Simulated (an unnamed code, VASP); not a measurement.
Pb3O2 in VASP and in the unnamed code

The input INCAR:

```
SYSTEM = Pb3O2
ALGO     = Normal         ! electronic algorithm
EDIFF    = 1E-6           ! SCF threshold, eV
EDIFFG   = -0.04          ! ionic threshold
ENCUT    = 600            ! plane-wave cutoff, eV
GGA      = PE             ! functional
IBRION   = 2              ! ionic algorithm
ISIF     = 3              ! what is computed and relaxed
ISMEAR   = 0              ! smearing method
LASPH    = .TRUE.         ! aspherical terms in the spheres
LCHARG   = .FALSE.        ! write CHGCAR
LREAL    = .FALSE.        ! projectors in reciprocal space
LWAVE    = .FALSE.        ! write WAVECAR
NELM     = 60             ! most SCF steps
NSW      = 90             ! ionic steps
PREC     = Accurate       ! precision mode
SIGMA    = 0.1            ! smearing width, eV
```

The input KPOINTS:

```
k-points
0
G
  6 6 4
  0 0 0
```

POSCAR

```
Pb3O2
1.0
    4.2747239194      0.0000000000      0.0000000000
   -2.1373619597      3.7020195084      0.0000000000
    0.0000000000      0.0000000000      6.6507760472
Pb O
3 2
Direct
    0.0000000000      0.0000000000      0.0000000000
    0.3333333333      0.6666666667      0.6450000000
    0.6666666667      0.3333333333      0.3550000000
    0.3333333333      0.6666666667      0.2450000000
    0.6666666667      0.3333333333      0.7550000000
```

Input for the unnamed code:

```yaml
crystal:
  lattice:
    - [4.2747239194, 0.0, 0.0]
    - [-2.1373619597, 3.7020195084, 0.0]
    - [0.0, 0.0, 6.6507760472]
  atoms:
    - { symbol: Pb, position: [0.0, 0.0, 0.0] }
    - { symbol: Pb, position: [0.3333333333, 0.6666666667, 0.645] }
    - { symbol: Pb, position: [0.6666666667, 0.3333333333, 0.355] }
    - { symbol: O, position: [0.3333333333, 0.6666666667, 0.245] }
    - { symbol: O, position: [0.6666666667, 0.3333333333, 0.755] }
basis:
  ecutwfc: 420
kpoints:
  mp_grid: { grid: [6, 6, 4] }
hamiltonian:
  xc: pbe
scf:
  occupations: { method: gaussian, width: 0.1 }
  lower_state_search: "off"
output:
  forces: true
  stress: true
  eigenvalues: true
relax:
  adjacent_minimum: "off"
  f_tol: 0.04
  max_steps: 70
  cell: { stress_tol: 0.4 }
```

Alike in both runs: task relaxation of cell and atoms; functional PBE; k mesh 6 × 6 × 4; occupations gaussian, width 0.1 eV; no spin polarisation.

|  | VASP | unnamed code |
| --- | --- | --- |
| version | VASP 6.6.1 | unnamed code |
| potentials or method | VASP PAW PBE potentials, release 64 (Pb_d, O) | scalar-relativistic, plane waves, PAW |
| plane-wave cutoff (eV) | 600 | 420 |
| valence electrons in the cell | 54 | 54 |

|  | VASP | unnamed code | unnamed code less VASP |
| --- | --- | --- | --- |
| gap on the k mesh at the Fermi level, each at its own relaxed structure (eV) | none | none | - |
| relaxed volume (Å³/atom) | 20.64 | 20.84 | +0.196 |
| relaxed length of the cell vector where the two differ most in proportion (Å) | 9.002 | 9.474 | +0.4728 |

A gap of «none» marks a metal or a gap that the smearing closes. One of these differences is far larger than is usual between the two programs; its cause wasn't traced.

Neither program's run includes spin-orbit coupling.

How long it took:

|  | VASP | unnamed code |
| --- | --- | --- |
| wall time | not given | 112 s |
| run on | 1 core | 1 thread |
| processor | AMD EPYC 9R45 (Zen 5) | Intel Xeon Platinum 8488C (Sapphire Rapids) |
| launch command | `mpirun -np 1 vasp_std > vasp.out` | `dft run input.yaml --threads 1 --pin off --max-ram 2560MiB --backend cpu --events-out ev --progress --plain --runs-dir out` |

Each time is that of a single run on a shared host, so it is rough. The unnamed code's time covers its whole relaxation, of 23 steps. The unnamed code was a development build.
